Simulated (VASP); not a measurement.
# NaFe2P2 in VASP: single point with r2SCAN

Aim: the single point of NaFe2P2 with r2SCAN.

All numbers are computed with VASP 6.6.1; they aren't measurements. Logs are shortened: lines on timing, memory, paths and dates and some standing lists are left out, and cuts for length are marked.

### Step 1. The cell of the first run

The typed cell holds 5 atoms: a = 3.914 Å, b = 3.914 Å, c = 6.626 Å, α = 90.00°, β = 90.00°, γ = 60.00°.

### Step 2. Single point, r2SCAN

POSCAR

```
NaFe2P2
1.0
    1.9568660000      3.3893910000      0.0000000000
   -1.9568660000      3.3893910000      0.0000000000
    0.0000000000      0.0000000000      6.6256260000
Fe P Na
2 2 1
Direct
    0.3333000000      0.3334000000      0.6318000000
    0.6667000000      0.6666000000      0.3682000000
    0.3333000000      0.3334000000      0.2606000000
    0.6667000000      0.6666000000      0.7394000000
    0.0000000000      0.0000000000      0.0000000000
```

INCAR.step1

```
SYSTEM = NaFe2P2
PREC = Accurate
ENCUT = 520
ISMEAR = -1
SIGMA = 0.1472
LREAL = .FALSE.
LASPH = .TRUE.
NELM = 100
NBANDS = 24
GGA = PE
ALGO = Normal
EDIFF = 1E-4
LWAVE = .TRUE.
LCHARG = .FALSE.
```

INCAR.step2

```
SYSTEM = NaFe2P2
PREC = Accurate
ENCUT = 520
EDIFF = 1E-6
ISMEAR = -1
SIGMA = 0.1472
LREAL = .FALSE.
LASPH = .TRUE.
NELM = 100
ALGO = Normal
ISIF = 2
LWAVE = .FALSE.
LCHARG = .TRUE.
METAGGA = R2SCAN
LMIXTAU = .TRUE.
LELF = .TRUE.
LVHAR = .TRUE.
NBANDS = 24
ISTART = 1
```

KPOINTS

```
Automatic mesh
0
G
  10 10 5
  0 0 0
```

Potentials or basis: VASP PAW PBE potentials, release 64 (Fe, P, Na_pv).

Run with:

```
> cat potpaw_PBE.64/Fe/POTCAR potpaw_PBE.64/P/POTCAR potpaw_PBE.64/Na_pv/POTCAR > POTCAR
> cp INCAR.step1 INCAR
> mpirun -np 1 vasp_std > vasp.out
> cp INCAR.step2 INCAR
> mpirun -np 1 vasp_std > vasp.out
```

OUTCAR:

```text
SYSTEM = NaFe2P2
   PREC = Accurate
   ENCUT = 520
   EDIFF = 1E-6
   ISMEAR = -1
   LREAL = .FALSE.
   LASPH = .TRUE.
   NELM = 100
   ISIF = 2
   METAGGA = R2SCAN
   ISTART = 1

 ion  position               nearest neighbor table
   1  0.333  0.333  0.632-   4 2.37   4 2.37   4 2.37   3 2.46   2 2.86   2 2.86   2 2.86
   2  0.667  0.667  0.368-   3 2.37   3 2.37   3 2.37   4 2.46   1 2.86   1 2.86   1 2.86
   3  0.333  0.333  0.261-   2 2.37   2 2.37   2 2.37   1 2.46   5 2.84   5 2.84   5 2.84
   4  0.667  0.667  0.739-   1 2.37   1 2.37   1 2.37   2 2.46   5 2.84   5 2.84   5 2.84
   5  0.000  0.000  0.000-   4 2.84   3 2.84   4 2.84   3 2.84   4 2.84   3 2.84

  LATTYP: Found a hexagonal cell.
 ALAT       =     3.9137317094
 C/A-ratio  =     1.6929177808

  Lattice vectors:

 A1 = (   1.9568660000,  -3.3893910000,   0.0000000000)
 A2 = (   1.9568660000,   3.3893910000,   0.0000000000)
 A3 = (   0.0000000000,   0.0000000000,   6.6256260000)

Analysis of symmetry for initial positions (statically):
=====================================================================
 Subroutine PRICEL returns:
 Original cell was already a primitive cell.

 Routine SETGRP: Setting up the symmetry group for a
 hexagonal supercell.

 Subroutine GETGRP returns: Found  4 space group operations
 (whereof  4 operations were pure point group operations)
 out of a pool of 24 trial point group operations.

The static configuration has the point symmetry C_2h.

Analysis of symmetry for dynamics (positions and initial velocities):
=====================================================================
 Subroutine PRICEL returns:
 Original cell was already a primitive cell.

 Routine SETGRP: Setting up the symmetry group for a
 hexagonal supercell.

 Subroutine GETGRP returns: Found  4 space group operations
 (whereof  4 operations were pure point group operations)
 out of a pool of 24 trial point group operations.

The dynamic configuration has the point symmetry C_2h.

 Subroutine INISYM returns: Found  4 space group operations
 (whereof  4 operations are pure point group operations),
 and found     1 'primitive' translations

----------------------------------------------------------------------------------------

                                     Primitive cell

  volume of cell :      87.8900

  direct lattice vectors                    reciprocal lattice vectors
     1.956866000  3.389391000  0.000000000     0.255510597  0.147519127  0.000000000
    -1.956866000  3.389391000  0.000000000    -0.255510597  0.147519127  0.000000000
     0.000000000  0.000000000  6.625626000     0.000000000  0.000000000  0.150929135

  length of vectors
[... 93 lines left out ...]
   NFREE  =      0    steps in history (QN), initial steepest desc. (CG)
   ISIF   =      2    stress and relaxation
   ISYM   =      2    0-nonsym 1-usesym 2-fastsym
   POTIM  = 0.5000    time-step for ionic-motion
   TEBEG  =    0.0;   TEEND  =   0.0 temperature during run
   PSTRESS=    0.0 pullay stress
   NELECT =      33.0000    total number of electrons
   NUPDOWN=      -1.0000    fix difference up-down
   EMIN   =  10.00;   EMAX   =-10.00  energy-range for DOS
   EFERMI =   0.00;   METHOD = LEGACY
   ISMEAR =    -1;   SIGMA  =   0.15  broadening in eV -4-tet -1-fermi 0-gaus
   EFERMI_NEDOS =   21; number of points for ismear=-14 and -15
   IALGO  =     38    algorithm
   IMIX   =      4    mixing-type and parameters
     AMIX     =   0.40;   BMIX     =  1.00
     AMIX_MAG =   1.60;   BMIX_MAG =  1.00
  volume/ion in A,a.u.               =      17.58       118.62
  Fermi-wavevector in a.u.,A,eV,Ry     =   1.181044  2.231850 18.978305  1.394866
  Thomas-Fermi vector in A             =   2.317325
   LORBIT       =      0    0 simple, 1 ext, 2 COOP (PROOUT), +10 PAW based schemes
   METAGGA = R2SCAN    functional components
   LHFCALC =     F    Hartree Fock is set to
   AEXX    =    0.0000 exact exchange contribution
   IVDW    =     0    specifies the selected vdW correction
   LEPSILON=     F    determine dielectric tensor
   LRPA    =     F    only Hartree local field effects (RPA)
 non-spin polarized calculation
  energy-cutoff  :      520.00
  volume of cell :       87.89
 maximum number of plane-waves:      2400
 NGX is ok and might be reduce to    30
   NGX = 15   NGY = 15   NGZ = 25

 number of electron      32.9999999 magnetization

 Free energy of the ion-electron system (eV)
  ---------------------------------------------------
  ext. energy  EPLUGINS =         0.00000000
  ---------------------------------------------------
  free energy    TOTEN  =       -49.90833444 eV

  energy without entropy =      -49.50702151  energy(sigma->0) =      -49.70767798

 E-fermi :   3.7878     XC(G=0): -10.6355

 val. band max:        3.7803187670   @ k =   0.0000   0.5000   0.2000
 cond. band min:       3.7884150151   @ k =   0.4000  -0.2000   0.4000
 fundamental gap:      0.0080962480
 Fermi energy:         3.7878247022

 k-point     1 :       0.0000    0.0000    0.0000
  band No.  band energies     occupation
      1     -20.6106      2.00000
      2     -20.6068      2.00000
      3     -20.6065      2.00000
      4      -7.9975      2.00000
      5      -6.7971      2.00000
      6      -0.8728      2.00000
[... 637 lines left out ...]
     23      10.3451      0.00000
     24      10.6553      0.00000

 [... further k-points ...]

------------------------ aborting loop because EDIFF is reached ----------------------------------------

  FORCE on cell =-STRESS in cart. coord.  units (eV):
  Direction    XX          YY          ZZ          XY          YZ          ZX
  --------------------------------------------------------------------------------------
  -------------------------------------------------------------------------------------
  Total      -10.0879927    -10.0869835     -7.9389926      0.0008722      0.0004601     -0.0007966
  in kB     -183.8974343   -183.8790376   -144.7225844      0.0159004      0.0083877     -0.0145216
  external PRESSURE =    -170.8330188 kB  Pullay stress =       0.0000000 kB

 VOLUME and BASIS-vectors are now :
 -----------------------------------------------------------------------------
  energy-cutoff  :      520.00
  volume of cell :       87.89
      direct lattice vectors                 reciprocal lattice vectors
     1.956866000  3.389391000  0.000000000     0.255510597  0.147519127  0.000000000
    -1.956866000  3.389391000  0.000000000    -0.255510597  0.147519127  0.000000000
     0.000000000  0.000000000  6.625626000     0.000000000  0.000000000  0.150929135

 POSITION                                       TOTAL-FORCE (eV/Angst)
 -----------------------------------------------------------------------------------
     -0.00020      2.25971      4.18607         0.001860     -0.001074     -0.695995
      0.00020      4.51908      2.43956        -0.001860      0.001074      0.695995
     -0.00020      2.25971      1.72664         0.001688     -0.000974      3.053179
      0.00020      4.51908      4.89899        -0.001688      0.000974     -3.053179
      0.00000      0.00000      0.00000         0.000000      0.000000      0.000000
 -----------------------------------------------------------------------------------
    total drift:                               -0.000000      0.000000      0.000000

  FREE ENERGIE OF THE ION-ELECTRON SYSTEM (eV)
  ---------------------------------------------------
  free  energy   TOTEN  =       -49.9083344440 eV

  energy  without entropy=      -49.5070215096  energy(sigma->0) =      -49.70767798
```

OSZICAR.step1:

```text
N       E                     dE             d eps       ncg     rms          rms(c)
DAV:   1     0.250499008745E+03    0.25050E+03   -0.14162E+04  6784   0.143E+03
DAV:   2    -0.123551257780E+02   -0.26285E+03   -0.25095E+03  6768   0.360E+02
DAV:   3    -0.330885420028E+02   -0.20733E+02   -0.19790E+02  8736   0.110E+02
DAV:   4    -0.338891365022E+02   -0.80059E+00   -0.79771E+00  8384   0.218E+01
DAV:   5    -0.339272048936E+02   -0.38068E-01   -0.38051E-01  9416   0.444E+00    0.197E+01
DAV:   6    -0.499982283754E+02   -0.16071E+02   -0.10014E+02  9408   0.129E+02    0.486E+01
DAV:   7    -0.289352283170E+02    0.21063E+02   -0.39041E+01  7952   0.966E+01    0.562E+00
DAV:   8    -0.293243158040E+02   -0.38909E+00   -0.47188E+00  7136   0.109E+01    0.268E+00
DAV:   9    -0.292537424874E+02    0.70573E-01   -0.20505E-01 10552   0.473E+00    0.125E+00
DAV:  10    -0.292472467354E+02    0.64958E-02   -0.36635E-02  8104   0.110E+00    0.734E-01
DAV:  11    -0.292456935506E+02    0.15532E-02   -0.74118E-03 11032   0.114E+00    0.327E-01
DAV:  12    -0.292452497336E+02    0.44382E-03   -0.10111E-03 10256   0.302E-01    0.121E-01
DAV:  13    -0.292452267745E+02    0.22959E-04   -0.24781E-04  6800   0.191E-01
   1 F= -.29245227E+02 E0= -.29022091E+02  d E =-.446271E+00
```

Run time: 13 min. Hardware: 1 thread of Intel Xeon Platinum 8559C (Emerald Rapids), shared host; peak memory 0.41 GiB.

What came out:

```yaml
Free_energy: -49.9083 eV
Pressure: -17.1 GPa
Largest_force: 3.053 eV/Å
Band_gap_on_the_k_mesh: zero (an odd number of electrons rules out a gap without spin polarisation)
```

Forces in eV/Å, atoms in the order of the input:
```
Fe   0.002 -0.001 -0.696
Fe  -0.002  0.001  0.696
P    0.002 -0.001  3.053
P   -0.002  0.001 -3.053
Na   0.000  0.000  0.000
```

Stress tensor (GPa, compression positive):
```
-18.39   0.00   0.00
  0.00 -18.39   0.00
  0.00   0.00 -14.47
```

Levels at points of the mesh, in eV from the Fermi level:
```
           k point  band 14  band 15  band 16  band 17  band 18  band 19  band 20  band 21
(0.00, 0.00, 0.00)    -0.43    -0.23    -0.23     2.17     2.17     2.55     2.83     2.84
(0.50, 0.00, 0.00)    -0.91    -0.61    -0.27    -0.21    -0.03     0.53     0.53     1.99
(0.00, 0.50, 0.00)    -0.91    -0.61    -0.27    -0.21    -0.03     0.53     0.53     1.99
```

Caveat: the cell stands under tension; the PAW data sets were made with another functional, which shifts forces and pressure a little; the run has no spin polarisation.
